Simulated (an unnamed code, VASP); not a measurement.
One calculation of Ti3N3O, two programs

File INCAR:

```
SYSTEM = Ti3N3O
ALGO = Normal
DIPOL = 0.5 0.5 0.357
EDIFF = 1E-6
ENCUT = 520
GGA = PS
GGA_COMPAT = .False.
IDIPOL = 3
ISIF = 2
ISMEAR = -1
LASPH = .True.
LCHARG = .False.
LDIPOL = .True.
LREAL = .False.
LWAVE = .False.
NBANDS = 38
NELM = 120
NELMDL = -8
PREC = Accurate
SIGMA = 0.1
```

KPOINTS

```
k-points
0
Gamma
  9 9 1
  0 0 0
```

File POSCAR:

```
Ti3N3O
1.0
    3.0028555065      0.0000000000      0.0000000000
   -1.5014277533      2.6005491526      0.0000000000
    0.0000000000      0.0000000000     21.5541471922
N Ti O
3 3 1
Direct
    0.3333333333      0.6666666667      0.1855791354
    0.0000000000      0.0000000000      0.2993308525
    0.6666666667      0.3333333333      0.4147299352
    0.6666666667      0.3333333333      0.2424549940
    0.3333333333      0.6666666667      0.3575097830
   -0.0399398446      0.0521635833      0.4760629145
    0.1666666667      0.6666666667      0.5218912851
```

Input for the unnamed code:

```yaml
crystal:
  lattice:
    - [3.0028555065, 0.0, 0.0]
    - [-1.5014277533, 2.6005491526, 0.0]
    - [0.0, 0.0, 21.5541471922]
  atoms:
    - { symbol: "N", position: [0.3333333333, 0.6666666667, 0.1855791354] }
    - { symbol: Ti, position: [0.6666666667, 0.3333333333, 0.242454994] }
    - { symbol: "N", position: [0.0, 0.0, 0.2993308525] }
    - { symbol: Ti, position: [0.3333333333, 0.6666666667, 0.357509783] }
    - { symbol: "N", position: [0.6666666667, 0.3333333333, 0.4147299352] }
    - { symbol: Ti, position: [-0.0399398446, 0.0521635833, 0.4760629145] }
    - { symbol: O, position: [0.1666666667, 0.6666666667, 0.5218912851] }
basis:
  ecutwfc: "44.1 Ry"
kpoints:
  mp_grid: { grid: [9, 9, 1] }
hamiltonian:
  xc: pbesol
  pseudopotentials: { kind: paw, paw: { folder: soft_1 } }
scf:
  occupations: { method: fermi_dirac, width: 0.001 }
output:
  forces: true
  eigenvalues: true
efield:
  axis: 3
  dipole_correction: true
  ramp_width: 0.04
```

Alike in both runs: task single point; functional PBEsol; k mesh 9 × 9 × 1; no spin polarisation.

|  | VASP | unnamed code |
| --- | --- | --- |
| version | VASP 6.6.1 | unnamed code |
| potentials or method | VASP PAW PBE potentials, release 64 (N, Ti_sv, O) | scalar-relativistic, plane waves, PAW |
| plane-wave cutoff (eV) | 520 | 600 |
| occupations | fermi-dirac, width 0.1 eV | fermi-dirac, width 0.001 eV |
| valence electrons in the cell | 57 | 57 |

```tsv
	VASP	unnamed code	unnamed code less VASP
gap on the k mesh at the Fermi level (eV)	none	none	-
rms of the force components (eV/Å)	1.608	1.630	+0.0216
```

VASP's potentials were made for PBE, not for PBEsol, and the unnamed code warns of the same on its side. A gap of «none» marks a metal or a gap that the smearing closes.

Run times:

|  | unnamed code | VASP |
| --- | --- | --- |
| wall time | 26 s | not given |
| run on | 2 threads | 1 core |
| processor | Arm Neoverse V2 | Intel Xeon 8259CL |
| launch command | `dft run input.yaml --threads 2 --pin off --max-ram 6144MiB --backend cpu --events-out ev --progress --plain --runs-dir out` | `mpirun -np 1 vasp_std > vasp.out` |

Each run was timed once on a host shared with other jobs, which can slow it. A run may also have computed things that aren't shown. The unnamed code was a development build.
